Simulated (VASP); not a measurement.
# SrAs12Os4 (Im-3) in VASP: single point with r2SCAN

Aim: the single point of SrAs12Os4 with r2SCAN.

All numbers are computed with VASP 6.6.1; they aren't measurements. Logs are shortened: lines on timing, memory, paths and dates and some standing lists are left out, and cuts for length are marked.

## 1. The cell of the first run

The structure is cubic, space group Im-3 (No. 204). The conventional cell has a = 8.591 Å, b = 8.591 Å, c = 8.591 Å, α = 90.00°, β = 90.00°, γ = 90.00°. Sr (site symmetry m-3) has 12 As at 3.28 Å and 8 Os at 3.72 Å within 4.3 Å. As (site symmetry m) has 2 Os at 2.47 Å and 6 As at 2.56 to 3.27 Å and 1 Sr at 3.28 Å within 3.3 Å. Within 3.3 Å of Os (site symmetry -3) lie 6 As at 2.47 Å.

## 2. Single point, r2SCAN (18.65 Å³/atom)

The input, POSCAR:

```
SrAs12Os4
1.0
   -4.2952666715      4.2952666715      4.2952666715
    4.2952666715     -4.2952666715      4.2952666715
    4.2952666715      4.2952666715     -4.2952666715
Sr As Os
1 12 4
Direct
    0.0000000000      0.0000000000      0.0000000000
    0.3509394652      0.2011891684      0.8502497032
    0.6490605348      0.7988108316      0.1497502968
    0.6490605348      0.4993102379      0.8502497032
    0.3509394652      0.5006897621      0.1497502968
    0.2011891684      0.8502497032      0.3509394652
    0.7988108316      0.1497502968      0.6490605348
    0.4993102379      0.8502497032      0.6490605348
    0.5006897621      0.1497502968      0.3509394652
    0.8502497032      0.3509394652      0.2011891684
    0.1497502968      0.6490605348      0.7988108316
    0.8502497032      0.6490605348      0.4993102379
    0.1497502968      0.3509394652      0.5006897621
    0.0000000000      0.0000000000      0.5000000000
    0.5000000000      0.0000000000      0.0000000000
    0.0000000000      0.5000000000      0.0000000000
    0.5000000000      0.5000000000      0.5000000000
```

The input, INCAR.step1:

```
PREC = Accurate ; ENCUT = 520
ISMEAR = 0 ; SIGMA = 0.05
LREAL = Auto ; LASPH = True
NELM = 60 ; NBANDS = 65
GGA = PE ; ALGO = Normal
EDIFF = 1E-4 ; LWAVE = True
LCHARG = False
```

The input, INCAR.step2:

```
PREC = Accurate ; ENCUT = 520
EDIFF = 1E-6 ; ISMEAR = 0
SIGMA = 0.05 ; LREAL = Auto
LASPH = True ; NELM = 60
ALGO = Normal ; ISIF = 2
LWAVE = False ; LCHARG = False
METAGGA = R2SCAN ; LMIXTAU = True
NBANDS = 65 ; ISTART = 1
```

The input, KPOINTS:

```
Automatic mesh
0
Gamma
  6 6 6
```

Potentials or basis: VASP PAW PBE potentials, release 64 (Sr_sv, As, Os).

Launch:

```
$ cat potpaw_PBE.64/Sr_sv/POTCAR potpaw_PBE.64/As/POTCAR potpaw_PBE.64/Os/POTCAR > POTCAR
$ cp INCAR.step1 INCAR
$ mpirun -np 1 vasp_std > vasp.out
$ cp INCAR.step2 INCAR
$ mpirun -np 1 vasp_std > vasp.out
```

OUTCAR:

```text
PREC = Accurate
   ENCUT = 520
   EDIFF = 1E-6
   ISMEAR = 0
   LREAL = Auto
   LASPH = True
   NELM = 60
   ISIF = 2
   METAGGA = R2SCAN
   ISTART = 1

 ion  position               nearest neighbor table
   1  0.000  0.000  0.000-   2 3.28   3 3.28   6 3.28   7 3.28  10 3.28  11 3.28   9 3.28   5 3.28
                            13 3.28  12 3.28   4 3.28   8 3.28  17 3.72  14 3.72  14 3.72  15 3.72
   2  0.351  0.201  0.850-  14 2.47  15 2.47   4 2.56   5 2.57   1 3.28
   3  0.649  0.799  0.150-  14 2.47  15 2.47   5 2.56   4 2.57   1 3.28
   4  0.649  0.499  0.850-  16 2.47  17 2.47   2 2.56   3 2.57   1 3.28
   5  0.351  0.501  0.150-  16 2.47  17 2.47   3 2.56   2 2.57   1 3.28
   6  0.201  0.850  0.351-  14 2.47  16 2.47   8 2.56   9 2.57   1 3.28
   7  0.799  0.150  0.649-  14 2.47  16 2.47   9 2.56   8 2.57   1 3.28
   8  0.499  0.850  0.649-  15 2.47  17 2.47   6 2.56   7 2.57   1 3.28
   9  0.501  0.150  0.351-  15 2.47  17 2.47   7 2.56   6 2.57   1 3.28
  10  0.850  0.351  0.201-  15 2.47  16 2.47  12 2.56  13 2.57   1 3.28
  11  0.150  0.649  0.799-  15 2.47  16 2.47  13 2.56  12 2.57   1 3.28
  12  0.850  0.649  0.499-  14 2.47  17 2.47  10 2.56  11 2.57   1 3.28
  13  0.150  0.351  0.501-  14 2.47  17 2.47  11 2.56  10 2.57   1 3.28
  14  0.000  0.000  0.500-  12 2.47  13 2.47   6 2.47   7 2.47   2 2.47   3 2.47   1 3.72   1 3.72

  15  0.500  0.000  0.000-   8 2.47   9 2.47   2 2.47   3 2.47  10 2.47  11 2.47   1 3.72   1 3.72

  16  0.000  0.500  0.000-   4 2.47   5 2.47   6 2.47   7 2.47  10 2.47  11 2.47   1 3.72   1 3.72

  17  0.500  0.500  0.500-   4 2.47   5 2.47   8 2.47   9 2.47  12 2.47  13 2.47   1 3.72   1 3.72

  LATTYP: Found a body centered cubic cell.
 ALAT       =     8.5905333430

  Lattice vectors:

 A1 = (  -4.2952666715,   4.2952666715,   4.2952666715)
 A2 = (   4.2952666715,  -4.2952666715,   4.2952666715)
 A3 = (   4.2952666715,   4.2952666715,  -4.2952666715)

Analysis of symmetry for initial positions (statically):
=====================================================================
 Subroutine PRICEL returns:
 Original cell was already a primitive cell.

 Routine SETGRP: Setting up the symmetry group for a
 body centered cubic supercell.

 Subroutine GETGRP returns: Found 24 space group operations
 (whereof 24 operations were pure point group operations)
 out of a pool of 48 trial point group operations.

The static configuration has the point symmetry T_h .

Analysis of symmetry for dynamics (positions and initial velocities):
=====================================================================
 Subroutine PRICEL returns:
 Original cell was already a primitive cell.

 Routine SETGRP: Setting up the symmetry group for a
 body centered cubic supercell.

 Subroutine GETGRP returns: Found 24 space group operations
 (whereof 24 operations were pure point group operations)
 out of a pool of 48 trial point group operations.

The dynamic configuration has the point symmetry T_h .

 Subroutine INISYM returns: Found 24 space group operations
 (whereof 24 operations are pure point group operations),
 and found     1 'primitive' translations

----------------------------------------------------------------------------------------

                                     Primitive cell

  volume of cell :     316.9789

  direct lattice vectors                    reciprocal lattice vectors
    -4.295266672  4.295266672  4.295266672     0.000000000  0.116407208  0.116407208
     4.295266672 -4.295266672  4.295266672     0.116407208  0.000000000  0.116407208
     4.295266672  4.295266672 -4.295266672     0.116407208  0.116407208  0.000000000

  length of vectors
     7.439620107  7.439620107  7.439620107     0.164624652  0.164624652  0.164624652

  position of ions in fractional coordinates (direct lattice)
     0.000000000  0.000000000  0.000000000
     0.350939465  0.201189168  0.850249703
     0.649060535  0.798810832  0.149750297
     0.649060535  0.499310238  0.850249703
     0.350939465  0.500689762  0.149750297
     0.201189168  0.850249703  0.350939465
[... 9 lines left out ...]
     0.000000000  0.500000000  0.000000000
     0.500000000  0.500000000  0.500000000

  ion indices of the primitive-cell ions
   primitive index   ion index
                 1           1
                 2           2
                 3           3
                 4           4
                 5           5
                 6           6
[... 9 lines left out ...]
                16          16
                17          17

----------------------------------------------------------------------------------------

 KPOINTS: Automatic mesh

Automatic generation of k-mesh.
 Grid dimensions read from file:
 generate k-points for:    6    6    6

 Generating k-lattice:

  Cartesian coordinates                     Fractional coordinates (reciprocal lattice)
     0.000000000  0.019401201  0.019401201     0.166666667  0.000000000  0.000000000
     0.019401201  0.000000000  0.019401201     0.000000000  0.166666667  0.000000000
     0.019401201  0.019401201  0.000000000     0.000000000  0.000000000  0.166666667

  Length of vectors
     0.027437442  0.027437442  0.027437442

  Shift w.r.t. Gamma in fractional coordinates (k-lattice)
     0.000000000  0.000000000  0.000000000

 Subroutine IBZKPT returns following result:
 ===========================================

 Found     18 irreducible k-points:

 Following reciprocal coordinates:
            Coordinates               Weight
  0.000000  0.000000  0.000000      1.000000
  0.166667  0.000000  0.000000     12.000000
  0.333333  0.000000  0.000000     12.000000
  0.500000  0.000000  0.000000      6.000000
  0.166667  0.166667  0.000000     24.000000
  0.333333  0.166667  0.000000     24.000000
[... 10 lines left out ...]
  0.500000  0.500000  0.333333     12.000000
  0.500000  0.500000  0.500000      1.000000
   k-points           NKPTS =     18   k-points in BZ     NKDIM =     18   number of bands    NBANDS=     65
   number of dos      NEDOS =    301   number of ions     NIONS =     17
   total plane-waves  NPLWV = 175616
   dimension x,y,z NGX =    56 NGY =   56 NGZ =   56
   dimension x,y,z NGXF=   112 NGYF=  112 NGZF=  112
   ions per type =               1  12   4
   NGX,Y,Z   is equivalent  to a cutoff of  12.51, 12.51, 12.51 a.u.
   NGXF,Y,Z  is equivalent  to a cutoff of  25.03, 25.03, 25.03 a.u.
 SYSTEM =  unknown system
   PREC   = accura    normal or accurate (medium, high low for compatibility)
   ISTART =      1    job   : 0-new  1-cont  2-samecut
   ICHARG =      0    charge: 1-file 2-atom 10-const
   ISPIN  =      1    spin polarized calculation?
   LNONCOLLINEAR =      F non collinear calculations
   LSORBIT =      F    spin-orbit coupling
   LASPH  =      T    aspherical Exc in radial PAW
   ENCUT  =  520.0 eV  38.22 Ry    6.18 a.u.  13.83 13.83 13.83*2*pi/ulx,y,z
   NELM   =     60;   NELMIN=  2; NELMDL=  0     # of ELM steps
   EDIFF  = 0.1E-05   stopping-criterion for ELM
   LREAL  =      T    real-space projection
   EDIFFG = 0.1E-04   stopping-criterion for IOM
   NSW    =      0    number of steps for IOM
   IBRION =     -1    ionic relax: 0-MD 1-quasi-New 2-CG
   NFREE  =      0    steps in history (QN), initial steepest desc. (CG)
   ISIF   =      2    stress and relaxation
   ISYM   =      2    0-nonsym 1-usesym 2-fastsym
   POTIM  = 0.5000    time-step for ionic-motion
   TEBEG  =    0.0;   TEEND  =   0.0 temperature during run
   PSTRESS=    0.0 pullay stress
   NELECT =     102.0000    total number of electrons
   NUPDOWN=      -1.0000    fix difference up-down
   EMIN   =  10.00;   EMAX   =-10.00  energy-range for DOS
   EFERMI =   0.00;   METHOD = LEGACY
   ISMEAR =     0;   SIGMA  =   0.05  broadening in eV -4-tet -1-fermi 0-gaus
   EFERMI_NEDOS =   21; number of points for ismear=-14 and -15
   IALGO  =     38    algorithm
   IMIX   =      4    mixing-type and parameters
     AMIX     =   0.40;   BMIX     =  1.00
     AMIX_MAG =   1.60;   BMIX_MAG =  1.00
  volume/ion in A,a.u.               =      18.65       125.83
  Fermi-wavevector in a.u.,A,eV,Ry     =   1.121841  2.119973 17.123312  1.258528
  Thomas-Fermi vector in A             =   2.258497
   LORBIT       =      0    0 simple, 1 ext, 2 COOP (PROOUT), +10 PAW based schemes
   METAGGA = R2SCAN    functional components
   LHFCALC =     F    Hartree Fock is set to
   AEXX    =    0.0000 exact exchange contribution
   IVDW    =     0    specifies the selected vdW correction
   LEPSILON=     F    determine dielectric tensor
   LRPA    =     F    only Hartree local field effects (RPA)
 non-spin polarized calculation
 Gauss-broadening in eV      SIGMA  =   0.05
  energy-cutoff  :      520.00
  volume of cell :      316.98
 maximum number of plane-waves:      8583
   NGX = 27   NGY = 27   NGZ = 27

 number of electron     102.0000002 magnetization

 Free energy of the ion-electron system (eV)
  ---------------------------------------------------
  ext. energy  EPLUGINS =         0.00000000
  ---------------------------------------------------
  free energy    TOTEN  =      -409.88403918 eV

  energy without entropy =     -409.86655147  energy(sigma->0) =     -409.87529532

 E-fermi :   5.5201     XC(G=0): -11.6412

 val. band max:        5.5181792924   @ k =  -0.3333   0.3333   0.1667
 cond. band min:       5.5242286576   @ k =   0.1667   0.1667   0.0000
 fundamental gap:      0.0060493652
 Fermi energy:         5.5200685443

 k-point     1 :       0.0000    0.0000    0.0000
  band No.  band energies     occupation
      1     -30.8470      2.00000
      2     -12.3288      2.00000
      3     -12.3288      2.00000
      4     -12.3288      2.00000
      5      -8.8886      2.00000
      6      -7.0748      2.00000
[... 55 lines left out ...]
     62       9.2793      0.00000
     63       9.2793      0.00000

 k-point     2 :       0.1667    0.0000    0.0000
  band No.  band energies     occupation
      1     -30.8470      2.00000
      2     -12.3315      2.00000
      3     -12.3297      2.00000
      4     -12.3292      2.00000
      5      -8.7821      2.00000
      6      -7.1651      2.00000
[... 1055 lines left out ...]
      6      -7.6865      2.00000
[... 55 lines left out ...]
     62       9.8597      0.00000
     63       9.8597      0.00000
 [bands above 63 left out]

------------------------ aborting loop because EDIFF is reached ----------------------------------------

  FORCE on cell =-STRESS in cart. coord.  units (eV):
  Direction    XX          YY          ZZ          XY          YZ          ZX
  --------------------------------------------------------------------------------------
  -------------------------------------------------------------------------------------
  Total       -0.5454499     -0.5454499     -0.5454499      0.0000000      0.0000000      0.0000000
  in kB       -2.7569893     -2.7569893     -2.7569893      0.0000000      0.0000000      0.0000000
  external PRESSURE =      -2.7569893 kB  Pullay stress =       0.0000000 kB

 VOLUME and BASIS-vectors are now :
 -----------------------------------------------------------------------------
  energy-cutoff  :      520.00
  volume of cell :      316.98
      direct lattice vectors                 reciprocal lattice vectors
    -4.295266672  4.295266672  4.295266672     0.000000000  0.116407208  0.116407208
     4.295266672 -4.295266672  4.295266672     0.116407208  0.000000000  0.116407208
     4.295266672  4.295266672 -4.295266672     0.116407208  0.116407208  0.000000000

 POSITION                                       TOTAL-FORCE (eV/Angst)
 -----------------------------------------------------------------------------------
      0.00000      0.00000      0.00000        -0.000000     -0.000000     -0.000000
      3.00883      4.29527     -1.28051        -0.016446     -0.000000      0.000114
      1.28643      0.00000      5.57578         0.016446      0.000000     -0.000114
      3.00883      4.29527      1.28051        -0.016446      0.000000     -0.000114
      1.28643     -0.00000      3.01476         0.016446     -0.000000      0.000114
      4.29527     -1.28051      3.00883        -0.000000      0.000114     -0.016446
[... 9 lines left out ...]
      2.14763     -2.14763      2.14763        -0.000000     -0.000000     -0.000000
      2.14763      2.14763      2.14763        -0.000000      0.000000     -0.000000
 -----------------------------------------------------------------------------------
    total drift:                                0.000000      0.000000     -0.000000

  FREE ENERGIE OF THE ION-ELECTRON SYSTEM (eV)
  ---------------------------------------------------
  free  energy   TOTEN  =      -409.8840391805 eV

  energy  without entropy=     -409.8665514676  energy(sigma->0) =     -409.87529532
```

It took 52 min on 1 thread of Intel Xeon 8259CL, shared host; peak memory 0.62 GiB.

Results:

```
Free energy            : -409.8840 eV
Pressure               : -0.3 GPa
Largest force          : 0.016 eV/Å
Band gap on the k mesh : zero (bands 51 and 52 overlap by 0.99 eV)
```

Forces on the atoms (eV/Å):
```
Sr   0.000  0.000  0.000
As  -0.016  0.000  0.000
As   0.016  0.000  0.000
As  -0.016  0.000  0.000
As   0.016  0.000  0.000
As   0.000  0.000 -0.016
As   0.000  0.000  0.016
As   0.000  0.000 -0.016
As   0.000  0.000  0.016
As   0.000 -0.016  0.000
As   0.000  0.016  0.000
As   0.000 -0.016  0.000
As   0.000  0.016  0.000
Os   0.000  0.000  0.000
Os   0.000  0.000  0.000
Os   0.000  0.000  0.000
Os   0.000  0.000  0.000
```

Caveat: the PAW data sets were made with another functional, which shifts forces and pressure a little; spin-orbit coupling is left out, which moves the levels of the heavy elements.
